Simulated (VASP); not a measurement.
## SnO: single point with PBEsol+D3(BJ)

Crystal: SnO.

```
CELL_PARAMETERS angstrom
3.35500 0.00000 0.00000
0.00000 5.67410 0.00000
0.00000 0.00000 4.22197
ATOMIC_POSITIONS crystal
Sn 0.00000 0.23191 0.51314
Sn 0.50000 0.76809 0.01314
O 0.87354 0.81648 0.80791
O 0.50000 0.10875 0.23686
```

This cell differs from its parent crystal: atom 3 (O) moved by (-0.600, +0.300) A along [1 1 0] and z.

```yaml
Program: VASP 6.6.1
Task: single point
Functional: PBEsol
Dispersion: D3(BJ)
Potentials_or_basis: VASP PAW PBE potentials, release 64 (Sn_d, O)
Cutoff: 600 eV
k_mesh: 8 × 6 × 6
Occupations: gaussian, width 0.05 eV
Spin: no spin polarisation
```

```json
{
  "Pressure": "20.1 GPa",
  "Largest force": "23.276 eV/Å",
  "Band gap on the k mesh": "0.86 eV (least direct gap 1.03 eV)",
  "Dispersion energy per atom": "-0.188 eV"
}
```

Forces on the atoms (eV/Å):
```
Sn   -0.090  -0.079  -0.217
Sn  -17.862  -5.413  13.431
O    18.191   5.268 -13.532
O    -0.238   0.224   0.319
```

Stress tensor (GPa, compression positive):
```
 41.13   7.93 -30.51
  7.93  -0.07  -5.85
-30.51  -5.85  19.38
```

Levels at points of the mesh, in eV from the valence-band top:
```csv
k point,band 18,band 19,band 20,band 21,band 22,band 23
"(0.00, 0.00, 0.00)",-3.80,-3.17,-0.62,1.61,2.55,4.51
"(0.50, 0.00, 0.00)",-3.35,-1.95,-0.75,1.54,2.94,3.52
"(0.00, 0.50, 0.00)",-3.83,-2.53,-1.45,2.08,3.27,3.40
"(0.50, 0.50, 0.00)",-3.41,-1.98,-0.23,1.06,1.60,5.27
"(0.00, 0.00, 0.50)",-3.88,-2.07,-1.26,1.64,1.92,3.15
"(0.50, 0.00, 0.50)",-3.54,-2.47,-0.59,1.47,1.73,4.34
"(0.00, 0.50, 0.50)",-3.42,-2.55,-0.81,0.86,1.39,4.16
"(0.50, 0.50, 0.50)",-3.70,-1.89,-0.09,1.84,2.08,3.74
```

Run time: 7.8 min on 1 thread of Oxide Virtual Turin-like Processor (shared host), peak memory 0.43 GiB.

Caveat: the cell differs from its parent crystal (atom 3 (O) moved by (-0.600, +0.300) A along [1 1 0] and z); the stress differs along the axes, from -0 to 41 GPa; the PAW data sets were made with another functional, which shifts forces and pressure a little; spin-orbit coupling is left out, which moves the levels of the heavy elements. A k mesh can miss the band edges.
